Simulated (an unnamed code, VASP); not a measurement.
**One calculation of CaB6, two programs**

```
Ca B
1.0
     4.13668    0.00000    0.00000
     0.00000    4.13668    0.00000
     0.00000    0.00000    4.13668
Ca B
1 6
Direct
  0.50000 0.50000 0.50000
  0.00000 0.00000 0.29810
  0.00000 0.00000 0.70190
  0.29810 0.00000 0.00000
  0.70190 0.00000 0.00000
  0.00000 0.29810 0.00000
  0.00000 0.70190 0.00000
```

Alike in both runs: functional r2SCAN; k mesh 8 × 8 × 8; occupations gaussian, width 0.01 eV; no spin polarisation.

The unnamed code relaxed the structure, and its values are those at the end. VASP's run is a single point on that final structure, the one shown.

|  | VASP | unnamed code |
| --- | --- | --- |
| version | VASP 6.6.1 | unnamed code |
| potentials or method | VASP PAW PBE potentials, release 64 (Ca_sv, B) | scalar-relativistic, plane waves, PAW |
| plane-wave cutoff (eV) | 520 | 500 |
| valence electrons in the cell | 28 | 28 |

```tsv
	VASP	unnamed code	unnamed code less VASP
gap on the k mesh at the Fermi level (eV)	0.07	0.07	0.000
least direct gap on the mesh (eV)	0.07	0.07	+0.004
pressure (GPa)	0.3	0.0	-0.29
rms of the force components (eV/Å)	0.014	0.000	-0.0135
```

VASP's potentials were made for PBE, not for r2SCAN.

Cost of the runs:

|  | unnamed code | VASP |
| --- | --- | --- |
| wall time | 8.6 s | not given |
| run on | 2 threads | 1 core |
| processor | Intel Xeon 6975P-C (Granite Rapids) | Intel Xeon 6975P-C (Granite Rapids) |
| launch command | `dft run input.yaml --threads 2 --pin off --max-ram 5120MiB --backend cpu --events-out ev --progress --plain --runs-dir out` | `mpirun -np 1 vasp_std > vasp.out` |

Each time is that of a single run on a shared host, so it is rough. The unnamed code's time covers its whole relaxation, of 5 steps. The unnamed code was a development build. These times show the scale of the cost.
